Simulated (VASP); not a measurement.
# BaTiO3: electric field gradients with PBEsol

Crystal: BaTiO3.

```
Ba Ti O
1.0
     4.02629    0.00000    0.00000
     0.00000    4.02629    0.00000
     0.00000    0.00000    4.04461
Ba Ti O
1 1 3
Direct
  0.00000 0.00000 0.00000
  0.50000 0.50000 0.50000
  0.50000 0.50000 0.00000
  0.50000 0.00000 0.50000
  0.00000 0.50000 0.50000
```

```
Program                : VASP 6.6.1
Task                   : electric field gradients
Functional             : PBEsol
Potentials or basis    : VASP PAW PBE potentials, release 64 (Ba_sv, Ti_sv, O_h)
Cutoff                 : 1000 eV
k mesh                 : 7 × 7 × 7
Occupations            : fermi-dirac, width 0.03 eV
Spin                   : no spin polarisation
Dipole correction      : no
Further INCAR settings : ALGO = Normal; EDIFF = 1e-08; NBANDS = 28
```

```json
{
  "Pressure": "-5.8 GPa",
  "Band gap on the k mesh": "1.72 eV (least direct gap 1.82 eV)",
  "Largest electric field gradient by atom": "Ba +0.7; Ti +3.8; O +26.2, +24.1 (each value once) V/Å²"
}
```

Stress tensor (GPa, compression positive):
```
-5.56  0.00  0.00
 0.00 -5.56  0.00
 0.00  0.00 -6.34
```

Levels at points of the mesh, in eV from the valence-band top:
| k point | band 17 | band 18 | band 19 | band 20 | band 21 | band 22 | band 23 | band 24 |
| --- | --- | --- | --- | --- | --- | --- | --- | --- |
| (0.00, 0.00, 0.00) | -1.01 | -0.11 | -0.10 | -0.10 | 1.72 | 1.72 | 1.73 | 3.83 |

Electric field gradients, principal values (V/Å²):
| atom | least | middle | greatest (by size) |
| --- | --- | --- | --- |
| 1 Ba | -0.366 | -0.366 | 0.732 |
| 2 Ti | -1.919 | -1.919 | 3.837 |
| 3 O | -13.115 | -13.115 | 26.229 |
| 4 O | -11.317 | -12.820 | 24.137 |
| 5 O | -11.317 | -12.820 | 24.137 |

Run time: 91 s on 1 thread of AMD EPYC 9R45 96-Core Processor (Zen 5) (shared host), peak memory 0.36 GiB.

Caveat: the cell stands under tension; without QUAD_EFG the Cq values of the log hold for a quadrupole moment of 1 mb, not for the nuclei; the PAW data sets were made with another functional, which shifts forces and pressure a little; spin-orbit coupling is left out, which moves the levels of the heavy elements. A k mesh can miss the band edges.
